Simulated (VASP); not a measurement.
# Mg5CdTe6 (P-4m2) in VASP: single point with LDA

Aim: the single point of Mg5CdTe6 with LDA.

Program: VASP 6.6.1. These are calculated values, not measurements. Logs are shortened: lines on timing, memory, paths and dates and some standing lists are left out, and cuts for length are marked.

## Step 1: The cell of the first run

The structure is tetragonal, space group P-4m2 (No. 115). The conventional cell has a = 4.620 Å, b = 4.620 Å, c = 19.547 Å, α = 90.00°, β = 90.00°, γ = 90.00°. Mg (site symmetry 2mm) has 4 Te at 2.82 Å within 3.7 Å. Within 3.7 Å of Mg (site symmetry 2mm) lie 4 Te at 2.82 Å. Within 3.7 Å of Mg (site symmetry -4m2) lie 4 Te at 2.82 Å. Within 3.8 Å of Cd (site symmetry -4m2) lie 4 Te at 2.86 Å. Te (site symmetry 2mm) has 4 Mg at 2.82 Å within 3.7 Å. Te (site symmetry 2mm) has 4 Mg at 2.82 Å within 3.7 Å. Te (site symmetry 2mm) has 2 Mg at 2.82 Å and 2 Cd at 2.86 Å within 3.7 Å.

## Step 2: Single point, LDA

POSCAR reads:

```
Mg5CdTe6
1.0
    4.6198091000      0.0000000000      0.0000000000
    0.0000000000      4.6198091000      0.0000000000
    0.0000000000      0.0000000000     19.5474596000
Mg Cd Te
5 1 6
Direct
    0.0000000000      0.0000000000      0.8314080000
    0.5000000000      0.5000000000      0.6656840000
    0.0000000000      0.0000000000      0.5000000000
    0.5000000000      0.5000000000      0.3343160000
    0.0000000000      0.0000000000      0.1685920000
    0.5000000000      0.5000000000      0.0000000000
    0.5000000000      0.0000000000      0.5828390000
    0.0000000000      0.5000000000      0.4171610000
    0.5000000000      0.0000000000      0.2514470000
    0.0000000000      0.5000000000      0.0862670000
    0.5000000000      0.0000000000      0.9137330000
    0.0000000000      0.5000000000      0.7485530000
```

INCAR.step1 reads:

```
  PREC = Accurate
  ENCUT = 520
  EDIFF = 1E-6
  ISMEAR = 0
  SIGMA = 0.02
  LREAL = False
  LASPH = True
  NELM = 60
  ALGO = Normal
  ISIF = 2
  LWAVE = False
  LCHARG = True
  GGA = CA
  NBANDS = 41
```

KPOINTS.step1 reads:

```
Automatic mesh
0
Gamma
  6 6 2
```

INCAR.step2 reads:

```
  PREC = Accurate
  ENCUT = 520
  EDIFF = 1E-6
  ISMEAR = -5
  SIGMA = 0.02
  LREAL = False
  LASPH = True
  NELM = 60
  ALGO = Normal
  ISIF = 2
  LWAVE = False
  LCHARG = False
  GGA = CA
  LORBIT = 11
  NBANDS = 41
  NEDOS = 2001
  ICHARG = 11
```

KPOINTS.step2 reads:

```
Automatic mesh
0
Gamma
  9 9 3
```

Potentials or basis: VASP PAW LDA potentials, release 64 (Mg, Cd, Te).

Run with:

```
$ cat potpaw_LDA.64/Mg/POTCAR potpaw_LDA.64/Cd/POTCAR potpaw_LDA.64/Te/POTCAR > POTCAR
$ cp INCAR.step1 INCAR
$ cp KPOINTS.step1 KPOINTS
$ mpirun -np 1 vasp_std > vasp.out
$ cp INCAR.step2 INCAR
$ cp KPOINTS.step2 KPOINTS
$ mpirun -np 1 vasp_std > vasp.out
```

OUTCAR:

```text
PREC = Accurate
   ENCUT = 520
   EDIFF = 1E-6
   ISMEAR = -5
   LREAL = False
   LASPH = True
   NELM = 60
   ISIF = 2
   GGA = CA
   LORBIT = 11
   ICHARG = 11

 ion  position               nearest neighbor table
   1  0.000  0.000  0.831-  11 2.82  11 2.82  12 2.82  12 2.82
   2  0.500  0.500  0.666-   7 2.82   7 2.82  12 2.82  12 2.82
   3  0.000  0.000  0.500-   7 2.82   8 2.82   8 2.82   7 2.82
   4  0.500  0.500  0.334-   8 2.82   8 2.82   9 2.82   9 2.82
   5  0.000  0.000  0.169-  10 2.82  10 2.82   9 2.82   9 2.82
   6  0.500  0.500  0.000-  10 2.86  11 2.86  11 2.86  10 2.86
   7  0.500  0.000  0.583-   3 2.82   3 2.82   2 2.82   2 2.82
   8  0.000  0.500  0.417-   3 2.82   3 2.82   4 2.82   4 2.82
   9  0.500  0.000  0.251-   5 2.82   5 2.82   4 2.82   4 2.82
  10  0.000  0.500  0.086-   5 2.82   5 2.82   6 2.86   6 2.86
  11  0.500  0.000  0.914-   1 2.82   1 2.82   6 2.86   6 2.86
  12  0.000  0.500  0.749-   1 2.82   1 2.82   2 2.82   2 2.82

  LATTYP: Found a simple tetragonal cell.
 ALAT       =     4.6198091000
 C/A-ratio  =     4.2312266972

  Lattice vectors:

 A1 = (   4.6198091000,   0.0000000000,   0.0000000000)
 A2 = (   0.0000000000,   4.6198091000,   0.0000000000)
 A3 = (   0.0000000000,   0.0000000000,  19.5474596000)

Analysis of symmetry for initial positions (statically):
=====================================================================
 Subroutine PRICEL returns:
 Original cell was already a primitive cell.

 Routine SETGRP: Setting up the symmetry group for a
 simple tetragonal supercell.

 Subroutine GETGRP returns: Found  8 space group operations
 (whereof  8 operations were pure point group operations)
 out of a pool of 16 trial point group operations.

The static configuration has the point symmetry D_2d.

Analysis of symmetry for dynamics (positions and initial velocities):
=====================================================================
 Subroutine PRICEL returns:
 Original cell was already a primitive cell.

 Routine SETGRP: Setting up the symmetry group for a
 simple tetragonal supercell.

 Subroutine GETGRP returns: Found  8 space group operations
 (whereof  8 operations were pure point group operations)
 out of a pool of 16 trial point group operations.

The dynamic configuration has the point symmetry D_2d.

 Subroutine INISYM returns: Found  8 space group operations
 (whereof  8 operations are pure point group operations),
 and found     1 'primitive' translations

----------------------------------------------------------------------------------------

                                     Primitive cell

  volume of cell :     417.1943

  direct lattice vectors                    reciprocal lattice vectors
     4.619809100  0.000000000  0.000000000     0.216459161  0.000000000  0.000000000
     0.000000000  4.619809100  0.000000000     0.000000000  0.216459161  0.000000000
     0.000000000  0.000000000 19.547459600     0.000000000  0.000000000  0.051157543

  length of vectors
     4.619809100  4.619809100 19.547459600     0.216459161  0.216459161  0.051157543

  position of ions in fractional coordinates (direct lattice)
     0.000000000  0.000000000  0.831408000
     0.500000000  0.500000000  0.665684000
     0.000000000  0.000000000  0.500000000
     0.500000000  0.500000000  0.334316000
     0.000000000  0.000000000  0.168592000
     0.500000000  0.500000000  0.000000000
     0.500000000  0.000000000  0.582839000
     0.000000000  0.500000000  0.417161000
     0.500000000  0.000000000  0.251447000
     0.000000000  0.500000000  0.086267000
     0.500000000  0.000000000  0.913733000
     0.000000000  0.500000000  0.748553000

  ion indices of the primitive-cell ions
   primitive index   ion index
                 1           1
                 2           2
                 3           3
                 4           4
                 5           5
                 6           6
                 7           7
                 8           8
                 9           9
[... 28 lines left out ...]
 ===========================================

 Found     30 irreducible k-points:

 Following reciprocal coordinates:
            Coordinates               Weight
  0.000000  0.000000  0.000000      1.000000
  0.111111  0.000000  0.000000      4.000000
  0.222222  0.000000  0.000000      4.000000
  0.333333  0.000000  0.000000      4.000000
  0.444444  0.000000  0.000000      4.000000
  0.111111  0.111111  0.000000      4.000000
[... 16 lines left out ...]
  0.333333  0.111111  0.333333     16.000000
  0.444444  0.111111  0.333333     16.000000
 [... further k-points ...]
   k-points           NKPTS =     30   k-points in BZ     NKDIM =     30   number of bands    NBANDS=     41
   number of dos      NEDOS =   2001   number of ions     NIONS =     12
   total plane-waves  NPLWV = 194400
   dimension x,y,z NGX =    36 NGY =   36 NGZ =  150
   dimension x,y,z NGXF=    72 NGYF=   72 NGZF=  300
   ions per type =               5   1   6
   NGX,Y,Z   is equivalent  to a cutoff of  12.95, 12.95, 12.76 a.u.
   NGXF,Y,Z  is equivalent  to a cutoff of  25.91, 25.91, 25.51 a.u.
 SYSTEM =  unknown system
   PREC   = accura    normal or accurate (medium, high low for compatibility)
   ISTART =      0    job   : 0-new  1-cont  2-samecut
   ICHARG =     11    charge: 1-file 2-atom 10-const
   ISPIN  =      1    spin polarized calculation?
   LNONCOLLINEAR =      F non collinear calculations
   LSORBIT =      F    spin-orbit coupling
   LASPH  =      T    aspherical Exc in radial PAW
   ENCUT  =  520.0 eV  38.22 Ry    6.18 a.u.   8.59  8.59 36.35*2*pi/ulx,y,z
   NELM   =     60;   NELMIN=  2; NELMDL=  0     # of ELM steps
   EDIFF  = 0.1E-05   stopping-criterion for ELM
   LREAL  =      F    real-space projection
   EDIFFG = 0.1E-04   stopping-criterion for IOM
   NSW    =      0    number of steps for IOM
   IBRION =     -1    ionic relax: 0-MD 1-quasi-New 2-CG
   NFREE  =      0    steps in history (QN), initial steepest desc. (CG)
   ISIF   =      2    stress and relaxation
   ISYM   =      2    0-nonsym 1-usesym 2-fastsym
   POTIM  = 0.5000    time-step for ionic-motion
   TEBEG  =    0.0;   TEEND  =   0.0 temperature during run
   PSTRESS=    0.0 pullay stress
   NELECT =      58.0000    total number of electrons
   NUPDOWN=      -1.0000    fix difference up-down
   EMIN   =  10.00;   EMAX   =-10.00  energy-range for DOS
   EFERMI =   0.00;   METHOD = LEGACY
   ISMEAR =    -5;   SIGMA  =   0.02  broadening in eV -4-tet -1-fermi 0-gaus
   EFERMI_NEDOS =   21; number of points for ismear=-14 and -15
   IALGO  =     38    algorithm
   IMIX   =      4    mixing-type and parameters
     AMIX     =   0.40;   BMIX     =  1.00
     AMIX_MAG =   1.60;   BMIX_MAG =  1.00
  volume/ion in A,a.u.               =      34.77       234.61
  Fermi-wavevector in a.u.,A,eV,Ry     =   0.848082  1.602643  9.785905  0.719244
  Thomas-Fermi vector in A             =   1.963690
   LORBIT       =     11    0 simple, 1 ext, 2 COOP (PROOUT), +10 PAW based schemes
   GGA     = CA    functional components
   LHFCALC =     F    Hartree Fock is set to
   AEXX    =    0.0000 exact exchange contribution
   IVDW    =     0    specifies the selected vdW correction
   LEPSILON=     F    determine dielectric tensor
   LRPA    =     F    only Hartree local field effects (RPA)
 non-spin polarized calculation
 Fermi weights with tetrahedron method with Bloechl corrections
  energy-cutoff  :      520.00
  volume of cell :      417.19
 maximum number of plane-waves:     11263
 NGX is ok and might be reduce to    36

 number of electron      57.9999995 magnetization

 Free energy of the ion-electron system (eV)
  ---------------------------------------------------
  ext. energy  EPLUGINS =         0.00000000
  ---------------------------------------------------
  free energy    TOTEN  =       -42.34333546 eV

  energy without entropy =      -42.34333546  energy(sigma->0) =      -42.34333546

 E-fermi :   1.6220     XC(G=0):  -8.1703

 val. band max:        1.6187282071   @ k =   0.0000   0.0000   0.0000
 cond. band min:       3.3160055788   @ k =   0.0000   0.0000   0.0000
 fundamental gap:      1.6972773717
 Fermi energy:         1.6220329443

 k-point     1 :       0.0000    0.0000    0.0000
  band No.  band energies     occupation
      1      -8.7429      2.00000
      2      -8.5806      2.00000
      3      -8.5712      2.00000
      4      -8.2930      2.00000
      5      -8.1715      2.00000
      6      -7.9943      2.00000
[... 1045 lines left out ...]
     40       6.5847      0.00000
     41       6.6835      0.00000

 [... further k-points ...]

------------------------ aborting loop because EDIFF is reached ----------------------------------------

  FORCE on cell =-STRESS in cart. coord.  units (eV):
  Direction    XX          YY          ZZ          XY          YZ          ZX
  --------------------------------------------------------------------------------------
  -------------------------------------------------------------------------------------
  Total       -6.4487929     -6.4487929     -6.5088676      0.0000000      0.0000000      0.0000000
  in kB      -24.7657011    -24.7657011    -24.9964100      0.0000000      0.0000000      0.0000000
  external PRESSURE =     -24.8426040 kB  Pullay stress =       0.0000000 kB

 VOLUME and BASIS-vectors are now :
 -----------------------------------------------------------------------------
  energy-cutoff  :      520.00
  volume of cell :      417.19
      direct lattice vectors                 reciprocal lattice vectors
     4.619809100  0.000000000  0.000000000     0.216459161  0.000000000  0.000000000
     0.000000000  4.619809100  0.000000000     0.000000000  0.216459161  0.000000000
     0.000000000  0.000000000 19.547459600     0.000000000  0.000000000  0.051157543

 POSITION                                       TOTAL-FORCE (eV/Angst)
 -----------------------------------------------------------------------------------
      0.00000      0.00000     16.25191         0.000000      0.000000      0.014348
      2.30990      2.30990     13.01243         0.000000      0.000000     -0.000176
      0.00000      0.00000      9.77373         0.000000      0.000000      0.000000
      2.30990      2.30990      6.53503         0.000000      0.000000      0.000176
      0.00000      0.00000      3.29555         0.000000      0.000000     -0.014348
      2.30990      2.30990      0.00000         0.000000     -0.000000      0.000000
      2.30990      0.00000     11.39302         0.000000      0.000000      0.000139
      0.00000      2.30990      8.15444        -0.000000      0.000000     -0.000139
      2.30990      0.00000      4.91515         0.000000      0.000000      0.001298
      0.00000      2.30990      1.68630         0.000000      0.000000     -0.159545
      2.30990      0.00000     17.86116         0.000000      0.000000      0.159545
      0.00000      2.30990     14.63231        -0.000000      0.000000     -0.001298
 -----------------------------------------------------------------------------------
    total drift:                                0.000000      0.000000     -0.000000

  FREE ENERGIE OF THE ION-ELECTRON SYSTEM (eV)
  ---------------------------------------------------
  free  energy   TOTEN  =       -42.3433354632 eV

  energy  without entropy=      -42.3433354632  energy(sigma->0) =      -42.34333546

 total charge

# of ion       s       p       d       tot
------------------------------------------
    1        0.179   0.128   0.022   0.329
    2        0.178   0.127   0.022   0.327
    3        0.178   0.127   0.022   0.327
    4        0.178   0.127   0.022   0.327
    5        0.179   0.128   0.022   0.329
    6        0.471   0.289   9.524  10.284
    7        1.345   2.134   0.010   3.489
    8        1.345   2.134   0.010   3.489
    9        1.345   2.133   0.010   3.488
   10        1.352   2.080   0.015   3.447
   11        1.352   2.080   0.015   3.447
   12        1.345   2.133   0.010   3.488
--------------------------------------------------
tot          9.449  13.621   9.702  32.772
```

Wall time 17 min (1 thread of AMD EPYC (Zen 3), shared host); peak memory 0.6 GiB.

What came out:

```yaml
Valence_electrons_inside_the_program's_atomic_spheres: Mg 0.33; Cd 10.28; Te 3.49, 3.45 (each value once)
```

Caveat: spin-orbit coupling is left out, which moves the levels of the heavy elements.
